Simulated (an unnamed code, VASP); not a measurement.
# One calculation of Ag, two programs

The input INCAR:

```
SYSTEM = Ag
PREC = Accurate
ENCUT = 500
EDIFF = 1E-6
ISMEAR = 0
SIGMA = 0.1
LREAL = .False.
LASPH = .True.
NELM = 120
ALGO = Normal
ISIF = 2
LWAVE = .False.
LCHARG = .True.
GGA = PE
LELF = .True.
LVHAR = .True.
NBANDS = 12
GGA_COMPAT = .False.
```

Contents of KPOINTS:

```
Automatic mesh
0
Gamma
  16 16 16
  0 0 0
```

File POSCAR:

```
Ag
1.0
    0.0000000000      2.0881094930      2.1148332410
    2.1210442650      0.0016344800      2.1131987610
    2.1210442650      2.0864750130      0.0016344800
Ag
1
Direct
    0.0000000000      0.0000000000      0.0000000000
```

Input for the unnamed code:

```yaml
crystal:
  lattice:
    - [0.0, 2.088109493, 2.114833241]
    - [2.121044265, 0.00163448, 2.113198761]
    - [2.121044265, 2.086475013, 0.00163448]
  atoms:
    - { symbol: Ag, position: [0.0, 0.0, 0.0] }
basis:
  ecutwfc: 420
kpoints:
  mp_grid: { grid: [16, 16, 16] }
hamiltonian:
  xc: pbe
scf:
  occupations: { method: gaussian, width: 0.1 }
output:
  forces: true
  stress: true
  eigenvalues: true
```

Alike in both runs: task single point; functional PBE; k mesh 16 × 16 × 16; occupations gaussian, width 0.1 eV; no spin polarisation.

|  | VASP | unnamed code |
| --- | --- | --- |
| version | VASP 6.6.1 | unnamed code |
| potentials or method | VASP PAW PBE potentials, release 64 (Ag) | scalar-relativistic, plane waves, PAW |
| plane-wave cutoff (eV) | 500 | 420 |
| valence electrons in the cell | 11 | 19 |

The unnamed code gave:

- gap on the k mesh at the Fermi level (eV): none
- pressure (GPa): -3.7
- traceless stress, the component that is largest in VASP (GPa): 0.29

**Question.** Estimate VASP's values.

**Answer.** gap on the k mesh at the Fermi level (eV): none; pressure (GPa): -3.8; traceless stress, the component that is largest in VASP (GPa): 0.30.

A gap of «none» marks a metal or a gap that the smearing closes. VASP's potentials hold 11 valence electrons a cell and the unnamed code's 19, so a difference there can come from the potentials and not from the codes.

Time and hardware:

- unnamed code: 31 s of wall time on 1 thread (processor not recorded), started by `dft run input.yaml --threads 1 --pin off --max-ram 1331MiB --backend cpu --events-out ev --progress --plain --runs-dir out`.

Each run was timed once on a host shared with other jobs, which can slow it. A run may also have computed things that aren't shown. The unnamed code was a development build.
